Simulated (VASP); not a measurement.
# Ni (Fm-3m) in VASP: further runs, part 2 of 2

VASP 6.6.1.

**3. Single point, PBEsol, collinear spin, ferromagnetic start**

The input, INCAR:

```
ALGO = Normal
EDIFF = 1E-6
ENCUT = 520
GGA = PS
ISIF = 2
ISMEAR = 0
ISPIN = 2
ISYM = 0
LASPH = T
LCHARG = T
LELF = T
LMAXMIX = 4
LORBIT = 11
LREAL = F
LVHAR = T
LWAVE = F
MAGMOM = 0.73
NBANDS = 15
NELM = 150
PREC = Accurate
SIGMA = 0.1
```

The input, KPOINTS:

```
k-points
0
Gamma
  15 15 17
```

The input, POSCAR:

```
Ni
1.0
    2.4488173384      0.0000000000      0.0000000000
   -1.2244086692      2.1207380243      0.0000000000
    1.2244086692      0.7069126748      1.9994509841
Ni
1
Direct
    0.0000000000      0.0000000000      0.0000000000
```

Potentials or basis: VASP PAW PBE potentials, release 64 (Ni).

Run with:

```
> cat potpaw_PBE.64/Ni/POTCAR > POTCAR
> mpirun -np 1 vasp_std > vasp.out
```

OUTCAR:

```text
EDIFF = 1E-6
   ENCUT = 520
   GGA = PS
   ISIF = 2
   ISMEAR = 0
   ISPIN = 2
   ISYM = 0
   LASPH = T
   LORBIT = 11
   LREAL = F
   NELM = 150
   PREC = Accurate

 ion  position               nearest neighbor table
   1  0.000  0.000  0.000-

IMPORTANT INFORMATION: All symmetrisations will be switched off!
NOSYMM: (Re-)initialisation of all symmetry stuff for point group C_1.

----------------------------------------------------------------------------------------

                                     Primitive cell

  volume of cell :      10.3837

  direct lattice vectors                    reciprocal lattice vectors
     2.448817338  0.000000000  0.000000000     0.408360389  0.235766980 -0.333424861
    -1.224408669  2.120738024  0.000000000     0.000000000  0.471533961 -0.166712431
     1.224408669  0.706912675  1.999450984     0.000000000  0.000000000  0.500137292

  length of vectors
     2.448817338  2.448817338  2.448817338     0.577508800  0.500137292  0.500137292

  position of ions in fractional coordinates (direct lattice)
     0.000000000  0.000000000  0.000000000

  ion indices of the primitive-cell ions
   primitive index   ion index
                 1           1

----------------------------------------------------------------------------------------

 KPOINTS: k-points

Automatic generation of k-mesh.
 Grid dimensions read from file:
 generate k-points for:   15   15   17

 Generating k-lattice:

  Cartesian coordinates                     Fractional coordinates (reciprocal lattice)
     0.027224026  0.015717799 -0.022228324     0.066666667  0.000000000  0.000000000
     0.000000000  0.031435597 -0.011114162     0.000000000  0.066666667  0.000000000
     0.000000000  0.000000000  0.029419841     0.000000000  0.000000000  0.058823529

  Length of vectors
     0.038500587  0.033342486  0.029419841

  Shift w.r.t. Gamma in fractional coordinates (k-lattice)
     0.000000000  0.000000000  0.000000000

 -----------------------------------------------------------------------------
[... 139 lines left out ...]
      8      38.1619      0.00000
      9      38.1631      0.00000
     10      38.1633      0.00000
     11      41.2420      0.00000
     12      41.2425      0.00000
     13      41.2427      0.00000
     14      44.1555      0.00000
[... 403 lines left out ...]
      4       7.4571      1.00000
      5       8.5156      1.00000
      6       8.5181      1.00000
      7      30.7731      0.00000
      8      35.0368      0.00000
      9      37.0696      0.00000
     10      37.0701      0.00000
     11      42.3118      0.00000
     12      42.8515      0.00000
     13      42.8518      0.00000
     14      47.4062      0.00000
     15      47.4065      0.00000

 [... further k-points ...]

 Fermi energy:         9.8641582072

 spin component 2

 k-point     1 :       0.0000    0.0000    0.0000
  band No.  band energies     occupation
      1       0.4640      1.00000
      2       8.0318      1.00000
      3       8.0336      1.00000
      4       8.0366      1.00000
      5       9.1722      1.00000
      6       9.1744      1.00000
      7      33.8488      0.00000
      8      38.1599      0.00000
      9      38.1609      0.00000
     10      38.1620      0.00000
     11      41.3660      0.00000
     12      41.3663      0.00000
     13      41.3678      0.00000
     14      44.0679      0.00000
[... 403 lines left out ...]
      4       8.1793      1.00000
      5       9.1237      1.00000
      6       9.1266      1.00000
      7      30.8433      0.00000
      8      34.9646      0.00000
      9      37.1357      0.00000
     10      37.1365      0.00000
     11      42.2921      0.00000
     12      42.8827      0.00000
     13      42.8836      0.00000
     14      47.5881      0.00000
     15      47.5896      0.00000

 [... further k-points ...]

------------------------ aborting loop because EDIFF is reached ----------------------------------------

  FORCE on cell =-STRESS in cart. coord.  units (eV):
  Direction    XX          YY          ZZ          XY          YZ          ZX
  --------------------------------------------------------------------------------------
  -------------------------------------------------------------------------------------
  Total        0.0005456     -0.0027350     -0.0190242      0.0028263      0.0043077      0.0074623
  in kB        0.0841822     -0.4220090     -2.9353765      0.4360874      0.6646665      1.1514126
  external PRESSURE =      -1.0910678 kB  Pullay stress =       0.0000000 kB

 VOLUME and BASIS-vectors are now :
 -----------------------------------------------------------------------------
  energy-cutoff  :      520.00
  volume of cell :       10.38
      direct lattice vectors                 reciprocal lattice vectors
     2.448817338  0.000000000  0.000000000     0.408360389  0.235766980 -0.333424861
    -1.224408669  2.120738024  0.000000000     0.000000000  0.471533961 -0.166712431
     1.224408669  0.706912675  1.999450984     0.000000000  0.000000000  0.500137292

 POSITION                                       TOTAL-FORCE (eV/Angst)
 -----------------------------------------------------------------------------------
      0.00000      0.00000      0.00000         0.000000     -0.000000     -0.000000
 -----------------------------------------------------------------------------------
    total drift:                                0.000000     -0.000000     -0.000000

  FREE ENERGIE OF THE ION-ELECTRON SYSTEM (eV)
  ---------------------------------------------------
  free  energy   TOTEN  =        -6.1397763710 eV

  energy  without entropy=       -6.1312725075  energy(sigma->0) =       -6.13552444

 total charge

# of ion       s       p       d       tot
------------------------------------------
    1        0.521   0.546   8.333   9.401

 magnetization (x)

# of ion       s       p       d       tot
------------------------------------------
    1       -0.006  -0.024   0.659   0.629
```

It took 8.2 min on 1 thread of AMD EPYC 7R13 (Zen 3), shared host; peak memory 0.47 GiB.

What came out:

```yaml
Free_energy: -6.1398 eV
Pressure: -0.1 GPa
Net_moment: 0.62 μB per cell
Site_moments: Ni +0.63 μB
Valence_electrons_inside_the_program's_atomic_spheres: Ni 9.40
```

Caveat: the PAW data sets were made with another functional, which shifts forces and pressure a little.

**4. Single point, PBEsol, collinear spin, ferromagnetic start**

The input, INCAR:

```
SYSTEM = Ni
PREC     = Accurate       ! precision mode
ENCUT    = 520            ! plane-wave cutoff, eV
EDIFF    = 1E-7           ! SCF threshold, eV
ISMEAR   = 0              ! smearing method
SIGMA    = 0.15           ! smearing width, eV
LREAL    = .False.        ! projectors in reciprocal space
LASPH    = .True.         ! aspherical terms in the spheres
NELM     = 150            ! most SCF steps
ALGO     = Fast           ! electronic algorithm
ISIF     = 2              ! what is computed and relaxed
LWAVE    = .False.        ! write WAVECAR
LCHARG   = .True.         ! write CHGCAR
ISPIN    = 2              ! spin polarisation
MAGMOM   = 0.73           ! initial moments
LORBIT   = 11             ! projections on sites
LMAXMIX  = 4              ! l up to which the mixer works
GGA      = PS             ! functional
LELF     = .True.         ! ELF
LVHAR    = .True.       
NBANDS   = 15             ! bands
```

The input, KPOINTS:

```
regular mesh
0
Gamma
  16 16 16
  0 0 0
```

The input, POSCAR:

```
Ni
1.0
    0.0000000000      1.7315745810      1.7315745810
    1.7315745810      0.0000000000      1.7315745810
    1.7315745810      1.7315745810      0.0000000000
Ni
1
Direct
    0.0000000000      0.0000000000      0.0000000000
```

Run with:

```
> cat potpaw_PBE.64/Ni/POTCAR > POTCAR
> mpirun -np 1 vasp_std > vasp.out
```

Wall time 89 s (1 thread of AMD EPYC 7R43 (Zen 3), shared host); peak memory 0.11 GiB.

The run converged. Its results:

```yaml
Free_energy: -6.1456 eV
Pressure: -0.2 GPa
Net_moment: 0.59 μB per cell
Site_moments: Ni +0.59 μB
Valence_electrons_inside_the_program's_atomic_spheres: Ni 9.40
```

Levels at points of the mesh, in eV from the Fermi level:
Spin up:
```csv
k point,band 2,band 3,band 4,band 5,band 6,band 7,band 8,band 9
"(0.00, 0.00, 0.00)",-2.52,-2.52,-2.52,-1.27,-1.27,24.10,28.30,28.30
"(0.50, 0.00, 0.00)",-2.51,-2.51,-0.55,-0.55,-0.42,6.00,22.57,25.44
"(0.50, 0.50, 0.00)",-4.43,-0.51,-0.40,-0.40,2.43,9.63,15.21,15.21
```
Spin down:
| k point | band 3 | band 4 | band 5 | band 6 | band 7 | band 8 |
| --- | --- | --- | --- | --- | --- | --- |
| (0.00, 0.00, 0.00) | -1.84 | -1.84 | -0.70 | -0.70 | 23.99 | 28.30 |
| (0.50, 0.00, 0.00) | -1.93 | -0.45 | 0.15 | 0.15 | 6.40 | 22.47 |
| (0.50, 0.50, 0.00) | 0.09 | 0.38 | 0.38 | 2.42 | 9.88 | 15.24 |

Caveat: the PAW data sets were made with another functional, which shifts forces and pressure a little.

**5. Single point, PBEsol, collinear spin, ferromagnetic start**

The input, INCAR:

```
  PREC = Accurate
  ENCUT = 520
  EDIFF = 1E-7
  ISMEAR = 0
  SIGMA = 0.15
  LREAL = False
  LASPH = True
  NELM = 150
  ALGO = Normal
  ISIF = 2
  LWAVE = False
  LCHARG = False
  ISPIN = 2
  MAGMOM = 0.73 0.73 0.73 0.73
  LORBIT = 11
  LMAXMIX = 4
  GGA = PS
  NBANDS = 32
```

The input, KPOINTS:

```
Automatic mesh
0
Gamma
  10 10 10
```

The input, POSCAR:

```
Ni
1.0
    3.4631491620      0.0000000000      0.0000000000
    0.0000000000     -3.4631491620      0.0000000000
    0.0000000000      0.0000000000     -3.4631491620
Ni
4
Direct
    0.0000000000      0.5000000000      0.5000000000
    0.5000000000      0.0000000000      0.5000000000
    0.5000000000      0.5000000000      0.0000000000
    0.0000000000      0.0000000000      0.0000000000
```

Run with:

```
> cat potpaw_PBE.64/Ni/POTCAR > POTCAR
> mpirun -np 1 vasp_std > vasp.out
```

It took 4 min on 1 thread of AMD EPYC 7R43 (Zen 3), shared host; peak memory 0.2 GiB.

It converged, with:

```yaml
Free_energy: -24.5804 eV
Pressure: 0.0 GPa
Net_moment: 2.50 μB per cell
Site_moments: Ni +0.63 μB
Valence_electrons_inside_the_program's_atomic_spheres: Ni 9.40
```

Levels at points of the mesh, in eV from the Fermi level:
Spin up:
```tsv
k point	band 18	band 19	band 20	band 21	band 22	band 23	band 24	band 25
(0.00, 0.00, 0.00)	-0.42	-0.42	-0.42	-0.42	2.43	2.43	2.43	9.62
(0.50, 0.00, 0.00)	-1.37	-0.92	-0.92	-0.42	-0.42	7.97	7.97	7.97
(0.50, 0.50, 0.00)	-1.42	-1.42	-1.42	1.06	1.06	1.06	1.06	11.88
(0.50, 0.50, 0.50)	-0.57	-0.57	-0.57	-0.42	-0.42	-0.42	-0.42	5.99
```
Spin down:
| k point | band 14 | band 15 | band 16 | band 17 | band 18 | band 19 | band 20 | band 21 | band 22 | band 23 |
| --- | --- | --- | --- | --- | --- | --- | --- | --- | --- | --- |
| (0.00, 0.00, 0.00) | 0.11 | 0.11 | 0.40 | 0.40 | 0.40 | 0.40 | 0.40 | 0.40 | 2.42 | 2.42 |
| (0.50, 0.00, 0.00) | -0.89 | -0.89 | -0.89 | -0.78 | -0.78 | -0.29 | -0.29 | 0.40 | 0.40 | 8.17 |
| (0.50, 0.50, 0.00) | -1.19 | -1.19 | -1.19 | -0.64 | -0.64 | -0.64 | -0.64 | 1.63 | 1.63 | 1.63 |
| (0.50, 0.50, 0.50) | -0.45 | -0.45 | -0.45 | 0.17 | 0.17 | 0.17 | 0.17 | 0.17 | 0.17 | 0.17 |

Caveat: the PAW data sets were made with another functional, which shifts forces and pressure a little.

**6. The runs side by side**

```csv
cell,k mesh,cutoff (eV),smearing,gap on the mesh (eV),pressure (GPa),moment (μB)
"a = 2.449 Å, angles 60.0, 60.0, 90.0°, 1 atom, atomic positions A",14 × 14 × 20,600,gaussian 0.1 eV,none,-0.4,0.60
"a = 2.449 Å, angles 90.0, 60.0, 120.0°, 1 atom, atomic positions A",15 × 15 × 17,520,gaussian 0.1 eV,none,-0.1,0.62
"a = 2.449 Å, angles 60.0°, 1 atom, atomic positions A",16 × 16 × 16,520,gaussian 0.15 eV,none,-0.2,0.59
"a = 3.463 Å, 4 atoms, atomic positions B",10 × 10 × 10,520,gaussian 0.15 eV,none,0.0,2.50
```

Alike in all rows: task single point; level PBEsol; potentials or basis VASP PAW PBE potentials, release 64 (Ni); spin collinear, ferromagnetic start.

Caveats: the PAW data sets were made with another functional, which shifts forces and pressure a little.

Total energies depend on the potentials used, so only differences within one code and one set of settings carry meaning.
